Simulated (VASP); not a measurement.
**Re: single point with PBE**

Crystal: Re.

```
Re
1.0
     1.38852    0.80166    6.72086
    -1.38852    0.80166    6.72086
     0.00000   -1.60333    6.72086
Re
3
Direct
  0.00000 0.00000 0.00000
  0.22217 0.22217 0.22217
  0.77783 0.77783 0.77783
```

```json
{"Program": "VASP 6.6.1", "Task": "single point", "Functional": "PBE", "Potentials or basis": "VASP PAW PBE potentials, release 64 (Re)", "Cutoff": "520 eV", "k mesh": "15 × 15 × 15", "Occupations": "fermi-dirac, width 0.05 eV", "Spin": "no spin polarisation", "Dipole correction": "no", "Further INCAR settings": "ALGO = Normal; EDIFF = 1e-06; NBANDS = 18"}
```

```
Pressure               : -0.7 GPa
Largest force          : 0.020 eV/Å
Band gap on the k mesh : zero (an odd number of electrons rules out a gap without spin polarisation)
```

Forces on the atoms (eV/Å):
```
Re   0.000  0.000  0.000
Re   0.000  0.000 -0.020
Re   0.000  0.000  0.020
```

Stress tensor (GPa, compression positive):
```
-0.38  0.00  0.00
 0.00 -0.38  0.00
 0.00  0.00 -1.24
```

Levels at points of the mesh, in eV from the Fermi level:
```
           k point  band 8  band 9  band 10  band 11  band 12  band 13
(0.00, 0.00, 0.00)   -1.59   -1.51    -1.51    -1.13    -1.13     0.54
```

Wall time 14 min on 1 thread of AMD EPYC 9R45 96-Core Processor (Zen 5), on a shared host, peak memory 0.52 GiB.

Caveat: spin-orbit coupling is left out, which moves the levels of the heavy elements.
